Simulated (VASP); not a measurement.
# BAs (R3m) in VASP: a series of runs

The runs below take BAs through electric field gradients, with LDA.

Program: VASP 6.6.1. These are calculated values, not measurements. Logs are shortened: lines on timing, memory, paths and dates and some standing lists are left out, and cuts for length are marked.

## (1) The cell of the first run

It takes space group R3m (No. 160, trigonal). The conventional cell has a = 3.344 Å, b = 3.344 Å, c = 8.439 Å, α = 90.00°, β = 90.00°, γ = 120.00°. B (site symmetry 3m) has 4 As at 2.05 to 2.11 Å within 2.7 Å. As (site symmetry 3m) has 4 B at 2.05 to 2.11 Å within 2.7 Å.

## (2) Electric field gradients, LDA (equal xy, yz and zx shear strains of +2 %)

Input file INCAR:

```
PREC = Accurate
ENCUT = 420
EDIFF = 1E-8
ISMEAR = -1
SIGMA = 0.03
LREAL = F
LASPH = T
NELM = 120
ALGO = Normal
ISIF = 2
LWAVE = F
LCHARG = F
LEFG = T
NBANDS = 11
GGA_COMPAT = F
```

Input file KPOINTS:

```
regular mesh
0
Gamma
  15 15 15
```

Input file POSCAR:

```
BAs
1.0
    0.0477700000      2.4123850000      2.4123850000
    2.4123850000      0.0477700000      2.4123850000
    2.4123850000      2.4123850000      0.0477700000
B As
1 1
Direct
    0.0000000000      0.0000000000      0.0000000000
    0.7500000000      0.7500000000      0.7500000000
```

Potentials or basis: VASP PAW LDA potentials, release 64 (B, As).

On the command line:

```console
cat potpaw_LDA.64/B/POTCAR potpaw_LDA.64/As/POTCAR > POTCAR
mpirun -np 1 vasp_std > vasp.out
```

OUTCAR:

```text
PREC = Accurate
   ENCUT = 420
   EDIFF = 1E-8
   ISMEAR = -1
   LREAL = F
   LASPH = T
   NELM = 120
   ISIF = 2

 ion  position               nearest neighbor table
   1  0.000  0.000  0.000-   2 2.05   2 2.05   2 2.05   2 2.11
   2  0.750  0.750  0.750-   1 2.05   1 2.05   1 2.05   1 2.11

  LATTYP: Found a trigonal (rhomboedric) cell.
 ALAT       =     3.4119620088
 COS(alpha) =     0.5197000882

  Lattice vectors:

 A1 = (   0.0477700000,   2.4123850000,   2.4123850000)
 A2 = (   2.4123850000,   0.0477700000,   2.4123850000)
 A3 = (   2.4123850000,   2.4123850000,   0.0477700000)

Analysis of symmetry for initial positions (statically):
=====================================================================
 Subroutine PRICEL returns:
 Original cell was already a primitive cell.

 Routine SETGRP: Setting up the symmetry group for a
 trigonal (rhombohedral) supercell.

 Subroutine GETGRP returns: Found  6 space group operations
 (whereof  6 operations were pure point group operations)
 out of a pool of 12 trial point group operations.

The static configuration has the point symmetry C_3v.

Analysis of symmetry for dynamics (positions and initial velocities):
=====================================================================
 Subroutine PRICEL returns:
 Original cell was already a primitive cell.

 Routine SETGRP: Setting up the symmetry group for a
 trigonal (rhombohedral) supercell.

 Subroutine GETGRP returns: Found  6 space group operations
 (whereof  6 operations were pure point group operations)
 out of a pool of 12 trial point group operations.

The dynamic configuration has the point symmetry C_3v.

 Subroutine INISYM returns: Found  6 space group operations
 (whereof  6 operations are pure point group operations),
 and found     1 'primitive' translations

----------------------------------------------------------------------------------------

                                     Primitive cell

  volume of cell :      27.2443

  direct lattice vectors                    reciprocal lattice vectors
     0.047770000  2.412385000  2.412385000    -0.213523961  0.209377865  0.209377865
     2.412385000  0.047770000  2.412385000     0.209377865 -0.213523961  0.209377865
     2.412385000  2.412385000  0.047770000     0.209377865  0.209377865 -0.213523961

  length of vectors
     3.411962009  3.411962009  3.411962009     0.365062546  0.365062546  0.365062546

  position of ions in fractional coordinates (direct lattice)
     0.000000000  0.000000000  0.000000000
     0.750000000  0.750000000  0.750000000

  ion indices of the primitive-cell ions
   primitive index   ion index
                 1           1
                 2           2

----------------------------------------------------------------------------------------

 KPOINTS: regular mesh

Automatic generation of k-mesh.
 Grid dimensions read from file:
 generate k-points for:   15   15   15

 Generating k-lattice:

  Cartesian coordinates                     Fractional coordinates (reciprocal lattice)
    -0.014234931  0.013958524  0.013958524     0.066666667 -0.000000000 -0.000000000
     0.013958524 -0.014234931  0.013958524    -0.000000000  0.066666667 -0.000000000
     0.013958524  0.013958524 -0.014234931    -0.000000000 -0.000000000  0.066666667

  Length of vectors
     0.024337503  0.024337503  0.024337503

  Shift w.r.t. Gamma in fractional coordinates (k-lattice)
     0.000000000  0.000000000  0.000000000

 Subroutine IBZKPT returns following result:
 ===========================================

 Found    344 irreducible k-points:

 Following reciprocal coordinates:
            Coordinates               Weight
  0.000000  0.000000  0.000000      1.000000
  0.066667  0.000000 -0.000000      6.000000
  0.133333  0.000000 -0.000000      6.000000
  0.200000  0.000000  0.000000      6.000000
  0.266667  0.000000 -0.000000      6.000000
  0.333333 -0.000000 -0.000000      6.000000
[... 16 lines left out ...]
  0.133333  0.133333 -0.000000      6.000000
  0.200000  0.133333 -0.000000     12.000000
 [... further k-points ...]
   k-points           NKPTS =    344   k-points in BZ     NKDIM =    344   number of bands    NBANDS=     11
   number of dos      NEDOS =    301   number of ions     NIONS =      2
   total plane-waves  NPLWV =  13824
   dimension x,y,z NGX =    24 NGY =   24 NGZ =   24
   dimension x,y,z NGXF=    48 NGYF=   48 NGZF=   48
   ions per type =               1   1
   NGX,Y,Z   is equivalent  to a cutoff of  11.69, 11.69, 11.69 a.u.
   NGXF,Y,Z  is equivalent  to a cutoff of  23.39, 23.39, 23.39 a.u.
 SYSTEM =  unknown system
   PREC   = accura    normal or accurate (medium, high low for compatibility)
   ISTART =      0    job   : 0-new  1-cont  2-samecut
   ICHARG =      2    charge: 1-file 2-atom 10-const
   ISPIN  =      1    spin polarized calculation?
   LNONCOLLINEAR =      F non collinear calculations
   LSORBIT =      F    spin-orbit coupling
   LASPH  =      T    aspherical Exc in radial PAW
   ENCUT  =  420.0 eV  30.87 Ry    5.56 a.u.   5.70  5.70  5.70*2*pi/ulx,y,z
   NELM   =    120;   NELMIN=  2; NELMDL= -5     # of ELM steps
   EDIFF  = 0.1E-07   stopping-criterion for ELM
   LREAL  =      F    real-space projection
   EDIFFG = 0.1E-06   stopping-criterion for IOM
   NSW    =      0    number of steps for IOM
   IBRION =     -1    ionic relax: 0-MD 1-quasi-New 2-CG
   NFREE  =      0    steps in history (QN), initial steepest desc. (CG)
   ISIF   =      2    stress and relaxation
   ISYM   =      2    0-nonsym 1-usesym 2-fastsym
   POTIM  = 0.5000    time-step for ionic-motion
   TEBEG  =    0.0;   TEEND  =   0.0 temperature during run
   PSTRESS=    0.0 pullay stress
   NELECT =       8.0000    total number of electrons
   NUPDOWN=      -1.0000    fix difference up-down
   EMIN   =  10.00;   EMAX   =-10.00  energy-range for DOS
   EFERMI =   0.00;   METHOD = LEGACY
   ISMEAR =    -1;   SIGMA  =   0.03  broadening in eV -4-tet -1-fermi 0-gaus
   EFERMI_NEDOS =   21; number of points for ismear=-14 and -15
   IALGO  =     38    algorithm
   IMIX   =      4    mixing-type and parameters
     AMIX     =   0.40;   BMIX     =  1.00
     AMIX_MAG =   1.60;   BMIX_MAG =  1.00
  volume/ion in A,a.u.               =      13.62        91.93
  Fermi-wavevector in a.u.,A,eV,Ry     =   1.088127  2.056261 16.109561  1.184019
  Thomas-Fermi vector in A             =   2.224301
   LORBIT       =      0    0 simple, 1 ext, 2 COOP (PROOUT), +10 PAW based schemes
   GGA     = CA    functional components
   LHFCALC =     F    Hartree Fock is set to
   AEXX    =    0.0000 exact exchange contribution
   IVDW    =     0    specifies the selected vdW correction
   LEPSILON=     F    determine dielectric tensor
   LRPA    =     F    only Hartree local field effects (RPA)
 non-spin polarized calculation
  energy-cutoff  :      420.00
  volume of cell :       27.24
 maximum number of plane-waves:       546
   NGX = 11   NGY = 11   NGZ = 11

 number of electron       8.0000000 magnetization

 Free energy of the ion-electron system (eV)
  ---------------------------------------------------
  ext. energy  EPLUGINS =         0.00000000
  ---------------------------------------------------
  free energy    TOTEN  =       -12.90448721 eV

  energy without entropy =      -12.90448721  energy(sigma->0) =      -12.90448721

 E-fermi :   6.7157     XC(G=0): -10.7850

 val. band max:        6.1835824496   @ k =   0.0000   0.0000   0.0000
 cond. band min:       7.2590877605   @ k =   0.4000   0.4000  -0.0000
 fundamental gap:      1.0755053110
 Fermi energy:         6.7156971450

 k-point     1 :       0.0000    0.0000    0.0000
  band No.  band energies     occupation
      1      -9.2229      2.00000
      2       6.1058      2.00000
      3       6.1836      2.00000
      4       6.1836      2.00000
      5       8.9183      0.00000
      6       9.6105      0.00000
      7       9.6105      0.00000
      8      10.9659      0.00000
      9      15.5399      0.00000
     10      19.2037      0.00000
     11      19.2037      0.00000

 k-point     2 :       0.0667    0.0000   -0.0000
  band No.  band energies     occupation
      1      -9.1487      2.00000
      2       5.4981      2.00000
      3       5.9584      2.00000
      4       6.0322      2.00000
      5       9.0826      0.00000
      6       9.7070      0.00000
      7       9.8052      0.00000
      8      11.3900      0.00000
      9      15.8527      0.00000
     10      18.4043      0.00000
     11      18.5381      0.00000

 k-point     3 :       0.1333    0.0000   -0.0000
  band No.  band energies     occupation
      1      -8.9274      2.00000
      2       4.0760      2.00000
      3       5.6051      2.00000
      4       5.6766      2.00000
      5       9.2921      0.00000
      6       9.8879      0.00000
      7      10.2596      0.00000
      8      12.3503      0.00000
      9      16.5987      0.00000
     10      17.5742      0.00000
     11      17.7889      0.00000

 k-point     4 :       0.2000    0.0000    0.0000
  band No.  band energies     occupation
      1      -8.5642      2.00000
      2       2.4795      2.00000
      3       5.2134      2.00000
      4       5.2674      2.00000
      5       9.2062      0.00000
      6      10.2897      0.00000
      7      10.7340      0.00000
      8      13.3544      0.00000
      9      16.9616      0.00000
     10      17.3385      0.00000
     11      17.4491      0.00000
[... 239 lines left out ...]
 k-point    22 :      -0.0667    0.0667    0.0000
  band No.  band energies     occupation
      1      -9.0237      2.00000
      2       4.8283      2.00000
      3       5.3673      2.00000
      4       6.0064      2.00000
      5       9.1341      0.00000
      6       9.7753      0.00000
      7      10.1743      0.00000
      8      11.9802      0.00000
      9      16.3379      0.00000
     10      17.4200      0.00000
     11      18.3089      0.00000

 k-point    23 :       0.1333    0.1333   -0.0000
  band No.  band energies     occupation
      1      -8.8353      2.00000
      2       4.5618      2.00000
      3       4.7994      2.00000
      4       4.9718      2.00000
      5       8.6190      0.00000
      6      10.8776      0.00000
      7      11.2143      0.00000
      8      11.9335      0.00000
      9      16.1102      0.00000
     10      17.0429      0.00000
     11      19.6202      0.00000

 k-point    24 :       0.2000    0.1333   -0.0000
  band No.  band energies     occupation
      1      -8.5709      2.00000
      2       3.4207      2.00000
      3       4.3612      2.00000
      4       4.6982      2.00000
      5       8.6253      0.00000
      6      11.2500      0.00000
      7      11.6144      0.00000
      8      12.3413      0.00000
      9      15.9311      0.00000
     10      17.8487      0.00000
     11      19.3560      0.00000

 [... further k-points ...]
[... 5 lines left out ...]
  --------------------------------------------------------------------------------------
  -------------------------------------------------------------------------------------
  Total       -0.4848457     -0.4848457     -0.4848457     -0.5437513     -0.5437513     -0.5437513
  in kB      -28.5126693    -28.5126693    -28.5126693    -31.9767731    -31.9767731    -31.9767731
  external PRESSURE =     -28.5126693 kB  Pullay stress =       0.0000000 kB

 VOLUME and BASIS-vectors are now :
 -----------------------------------------------------------------------------
  energy-cutoff  :      420.00
  volume of cell :       27.24
      direct lattice vectors                 reciprocal lattice vectors
     0.047770000  2.412385000  2.412385000    -0.213523961  0.209377865  0.209377865
     2.412385000  0.047770000  2.412385000     0.209377865 -0.213523961  0.209377865
     2.412385000  2.412385000  0.047770000     0.209377865  0.209377865 -0.213523961

 POSITION                                       TOTAL-FORCE (eV/Angst)
 -----------------------------------------------------------------------------------
      0.00000      0.00000      0.00000        -0.116048     -0.116048     -0.116048
      3.65440      3.65440      3.65440         0.116048      0.116048      0.116048
 -----------------------------------------------------------------------------------
    total drift:                                0.000079      0.000079      0.000079

  FREE ENERGIE OF THE ION-ELECTRON SYSTEM (eV)
  ---------------------------------------------------
  free  energy   TOTEN  =       -12.9044872075 eV

  energy  without entropy=      -12.9044872075  energy(sigma->0) =      -12.90448721

 Electric field gradients (V/A^2)
---------------------------------------------------------------------
 ion       V_xx      V_yy      V_zz      V_xy      V_xz      V_yz
---------------------------------------------------------------------
   1       0.000     0.000    -0.000     1.162     1.162     1.162
   2       0.000     0.000    -0.000    12.204    12.204    12.204
---------------------------------------------------------------------

 Electric field gradients after diagonalization (V/A^2)
 (convention: |V_zz| > |V_xx| > |V_yy|)
----------------------------------------------------------------------
 ion       V_xx      V_yy      V_zz     asymmetry (V_yy - V_xx)/ V_zz
----------------------------------------------------------------------
   1      -1.162    -1.162     2.324       0.000
   2     -12.204   -12.204    24.408       0.000
----------------------------------------------------------------------

           NMR quadrupolar parameters

 Cq : quadrupolar parameter    Cq=e*Q*V_zz/h
 eta: asymmetry parameters     (V_yy - V_xx)/ V_zz
 Q  : nuclear electric quadrupole moment in mb (millibarn)
----------------------------------------------------------------------
 ion       Cq(MHz)       eta       Q (mb)
----------------------------------------------------------------------
   1       0.006       0.000       1.000
   2       0.059       0.000       1.000
----------------------------------------------------------------------
```

It took 41 s on 1 thread of Intel Xeon Platinum 8375C at 2.90GHz (Ice Lake), shared host; peak memory 0.19 GiB.

What came out:

```yaml
Free_energy: -12.9045 eV
Pressure: -2.9 GPa
Largest_force: 0.201 eV/Å
Band_gap_on_the_k_mesh: 1.08 eV, indirect (least direct gap 2.73 eV)
```

Forces in eV/Å, atoms in the order of the input:
```
B   -0.116 -0.116 -0.116
As   0.116  0.116  0.116
```

Levels at points of the mesh, in eV from the valence-band top:
| k point | band 2 | band 3 | band 4 | band 5 | band 6 | band 7 |
| --- | --- | --- | --- | --- | --- | --- |
| (0.00, 0.00, 0.00) | -0.08 | 0.00 | 0.00 | 2.73 | 3.43 | 3.43 |

Electric field gradients, principal values (V/Å²):
```csv
atom,least,middle,greatest (by size)
1 B,-1.162,-1.162,2.324
2 As,-12.204,-12.204,24.408
```

Caveat: the cell differs from its parent crystal (equal xy, yz and zx shear strains of +2 %); without QUAD_EFG the Cq values of the log hold for a quadrupole moment of 1 mb, not for the nuclei. A k mesh can miss the band edges.

[end of part 1 of 2]
